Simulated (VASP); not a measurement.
# MgZnO4: single point with PBE

Crystal: MgZnO4.

```
Mg Zn O
1.0
     5.13284    0.00000    0.00000
    -2.56642    4.44517    0.00000
     0.00000    0.00000    2.93610
Mg Zn O
1 1 4
Cartesian
  2.5664 1.4817 0.0000
  0.0000 0.0000 0.0000
  0.0000 2.9634 0.0000
  1.3387 3.7363 1.4680
  -1.3387 3.7363 1.4680
  0.0000 1.4177 1.4680
```

The cell was generated, and may not be a known phase.

```yaml
Program: VASP 6.6.1
Task: single point
Functional: PBE
Potentials_or_basis: VASP PAW PBE potentials, release 64 (Mg_sv, Zn, O)
Cutoff: 840 eV
k_mesh: 6 × 6 × 6
Occupations: gaussian, width 0.1 eV
Spin: collinear spin, ferromagnetic start
Starting_moments: "[0.0, 0.0, 1.0, 1.0, 1.0, 1.0] μB"
```

The pressure is 0.5 GPa and the largest force is 0.064 eV/Å. The net moment is 0.88 μB per cell, the site moments are Mg +0.00; Zn +0.02; O +0.79, -0.01 (each value once) μB and the valence electrons inside the program's atomic spheres are Mg 8.03; Zn 10.86; O 4.61, 4.82 (each value once).

Forces in eV/Å, atoms in the order of the input:
```
Mg   0.000  0.000  0.000
Zn   0.000  0.000  0.000
O    0.000  0.000  0.000
O   -0.055 -0.032  0.000
O    0.055 -0.032  0.000
O    0.000  0.064  0.000
```

Stress tensor (GPa, compression positive):
```
0.39 0.00 0.00
0.00 0.39 0.00
0.00 0.00 0.83
```

Levels at points of the mesh, in eV from the Fermi level:
Spin up:
| k point | band 21 | band 22 | band 23 | band 24 | band 25 | band 26 | band 27 | band 28 |
| --- | --- | --- | --- | --- | --- | --- | --- | --- |
| (0.00, 0.00, 0.00) | -0.82 | -0.82 | -0.74 | -0.72 | 0.14 | 0.14 | 6.18 | 6.59 |
| (0.50, 0.00, 0.00) | -1.15 | -0.99 | -0.83 | 0.31 | 0.31 | 1.17 | 3.89 | 6.00 |
| (0.00, 0.00, 0.50) | -1.01 | -0.54 | -0.51 | -0.01 | -0.01 | 2.07 | 4.04 | 6.09 |
| (0.50, 0.00, 0.50) | -1.60 | -1.38 | -0.75 | -0.06 | 1.11 | 3.04 | 3.57 | 6.41 |
Spin down:
```csv
k point,band 20,band 21,band 22,band 23,band 24,band 25,band 26,band 27
"(0.00, 0.00, 0.00)",-1.38,-0.74,-0.66,-0.66,0.36,0.36,0.52,6.18
"(0.50, 0.00, 0.00)",-1.95,-1.01,-0.66,-0.36,0.67,1.19,1.24,3.94
"(0.00, 0.00, 0.50)",-0.51,-0.27,-0.27,-0.08,-0.08,0.70,2.12,4.09
"(0.50, 0.00, 0.50)",-2.14,-1.43,-0.51,-0.29,0.25,1.88,3.13,3.63
```

Run time: 7.6 min on 1 thread of Intel(R) Xeon(R) Platinum 8259CL CPU @ 2.50GHz (Skylake/Cascade Lake), with other jobs on the host, peak memory 0.44 GiB.
